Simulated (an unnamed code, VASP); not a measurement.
## One calculation of CdO, two programs

```
Cd O
1.0
     0.00000    2.32587    2.32587
     2.32587    0.00000    2.32587
     2.32587    2.32587    0.00000
Cd O
1 1
Direct
  0.00000 0.00000 0.00000
  0.50000 0.50000 0.50000
```

Alike in both runs: task single point; functional LDA; k mesh 16 × 16 × 16; occupations gaussian, width 0.1 eV; no spin polarisation.

```csv
,VASP,unnamed code
version,VASP 6.6.1,unnamed code
potentials or method,"VASP PAW LDA potentials, release 64 (Cd_sv_GW, O)","scalar-relativistic, plane waves, PAW"
plane-wave cutoff (eV),700,420
valence electrons in the cell,26,26
```

The unnamed code gave:

| Property | Result |
| --- | --- |
| gap on the k mesh at the Fermi level (eV) | none |
| pressure (GPa) | -1.8 |

Question: Which values does VASP return?

Answer: gap on the k mesh at the Fermi level (eV): none; pressure (GPa): -1.6.

LDA's correlation is that of Perdew and Zunger in VASP and of Perdew and Wang (1992) in the unnamed code. A gap of «none» marks a metal or a gap that the smearing closes.

Run times:

- unnamed code: 8 s of wall time on 1 thread (processor not recorded), started by `dft run input.yaml --threads 1 --pin off --max-ram 1331MiB --backend cpu --events-out ev --progress --plain --runs-dir out`.

Each run was timed once on a host shared with other jobs, which can slow it. A run may also have computed things that aren't shown. The unnamed code was a development build. These times show the scale of the cost.
